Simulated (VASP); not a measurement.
BP, 4 atoms in the cell. The structure is hexagonal, space group P6_3/mmc (No. 194). The conventional cell has a = 3.204 Å, b = 3.204 Å, c = 8.467 Å, α = 90.00°, β = 90.00°, γ = 120.00°. Within 2.5 Å of B (site symmetry -6m2) lie 3 P at 1.85 Å. P (site symmetry -6m2) has 3 B at 1.85 Å within 2.5 Å. 

| Item | Value |
| --- | --- |
| Program | VASP 6.6.1 |
| Task | G0W0 quasiparticle levels |
| Functional | PBEsol |
| Potentials or basis | VASP PAW PBE potentials, release 64 (B_GW, P_GW) |
| Cutoff | 500 eV |
| k mesh | 6 × 6 × 2 |
| Occupations | gaussian, width 0.01 eV |
| Spin | no spin polarisation |
| Dipole correction | no |
| GW scheme | G0W0 |
| GW iterations | 1 |
| Cutoff of the response function | 60 |
| Frequency points | 48 |
| Empty bands | 197 |
| Further INCAR settings | ALGO = EVGW0; EDIFF = 1e-08; NBANDS = 205 |

Potentials or basis: VASP PAW PBE potentials, release 64 (B_GW, P_GW).

Command:

```sh
$ cat potpaw_PBE.64/B_GW/POTCAR potpaw_PBE.64/P_GW/POTCAR > POTCAR
$ cp INCAR.step1 INCAR
$ mpirun -np 1 vasp_std > vasp.out
$ cp INCAR.step2 INCAR
$ mpirun -np 1 vasp_std > vasp.out
$ cp INCAR.step3 INCAR
$ mpirun -np 1 vasp_std > vasp.out
```

Hardware: 1 thread of Intel Xeon 8259CL, with other jobs on the host.

Problem. How long does it take, and how much memory?

Solution. Wall time 19 min on 1 thread of Intel Xeon 8259CL, on a shared host, peak memory 1.4 GiB. Counts: k points 14.
